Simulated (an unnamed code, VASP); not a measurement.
# As: VASP beside the unnamed code

```xyz
2
Lattice="1.8340 1.0316 3.4561 -1.9255 1.0692 3.4937 -0.0132 -2.2054 3.5075" Properties=species:S:1:pos:R:3 pbc="T T T"
As   -0.0238   -0.0238    2.3795
As   -0.0808   -0.0808    8.0779
```

Change from the starting cell: equal xy, yz and zx shear strains of -2 %, crystal datasets.

Alike in both runs: task electric field gradients; functional LDA; k mesh 13 × 13 × 13; occupations fermi-dirac, width 0.05 eV; no spin polarisation.

|  | VASP | unnamed code |
| --- | --- | --- |
| version | VASP 6.6.1 | unnamed code |
| potentials or method | VASP PAW LDA potentials, release 64 (As), cutoff 520 eV | all-electron PAW with datasets made for the crystal, scalar-relativistic |

```csv
,VASP,unnamed code,unnamed code less VASP
pressure (GPa),-1.1,-1.5,-0.40
"traceless stress, the component that is largest in VASP (GPa)",1.53,1.51,-0.016
rms of the force components (eV/Å),0.123,0.100,-0.0228
size of Vzz on the site where it differs most (V/Å²),47.1,50.1,+2.99
```

LDA's correlation is that of Perdew and Zunger in VASP and of Perdew and Wang (1992) in the unnamed code. Atom by atom the forces differ by 0.040 eV/Å (rms over components). The unnamed code ran all-electron here, and VASP with PAW potentials.

Run times:

- unnamed code: 63 s of wall time on 1 thread of an Arm Neoverse V1, started by `dft run input.yaml --threads 1 --pin off --max-ram 3072MiB --backend cpu --events-out ev --progress --plain --runs-dir out`.

Each run was timed once on a host shared with other jobs, which can slow it. A run may also have computed things that aren't shown. The unnamed code was a development build.
